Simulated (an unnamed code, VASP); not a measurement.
**Two plane-wave programs on TaN**

```xyz
2
Lattice="2.7323 0.0000 0.0000 0.0000 2.7323 0.0000 0.0000 0.0000 2.7323" Properties=species:S:1:pos:R:3 pbc="T T T"
Ta    0.0000    0.0000    0.0000
N     1.3662    1.3662    1.3662
```

Alike in both runs: functional PBEsol-based screened hybrid with a share of 0.25 of exact exchange and HFSCREEN = 0.207; k mesh 5 × 5 × 5; occupations fermi-dirac, width 0.05 eV; no spin polarisation.

|  | VASP | unnamed code |
| --- | --- | --- |
| version | VASP 6.6.1 | unnamed code |
| potentials or method | VASP PAW PBE potentials, release 64 (Ta_pv, N) | unnamed-code PAW |
| plane-wave cutoff (eV) | 520 | 420 |
| valence electrons in the cell | 16 | 18 |
| task | single point | band structure |

|  | VASP | unnamed code | unnamed code less VASP |
| --- | --- | --- | --- |
| gap on the k mesh at the Fermi level (eV) | none | none | - |
| pressure (GPa) | -8.1 | -7.7 | +0.41 |

VASP's potentials were made for PBE, not for PBEsol-based screened hybrid. A gap of «none» marks a metal or a gap that the smearing closes. VASP's potentials hold 16 valence electrons a cell and the unnamed code's 18, so a difference there can come from the potentials and not from the codes.

The k mesh is coarse, so the values compare programs but aren't converged. Spin-orbit coupling is off throughout.

How long it took:

|  | VASP | unnamed code |
| --- | --- | --- |
| wall time | not given | 19 s |
| run on | 1 core | 2 threads |
| processor | AMD EPYC 7R43 (Zen 3) | AMD EPYC 7R13 (Zen 3) |
| GPUs | none | 1 NVIDIA H100 GPU |
| launch command | `mpirun -np 1 vasp_std > vasp.out` | not recorded |

Each time is that of a single run on a host shared with other jobs, which can slow it. A run may also have computed things that aren't shown. The unnamed code was a development build. These times show the scale of the cost.
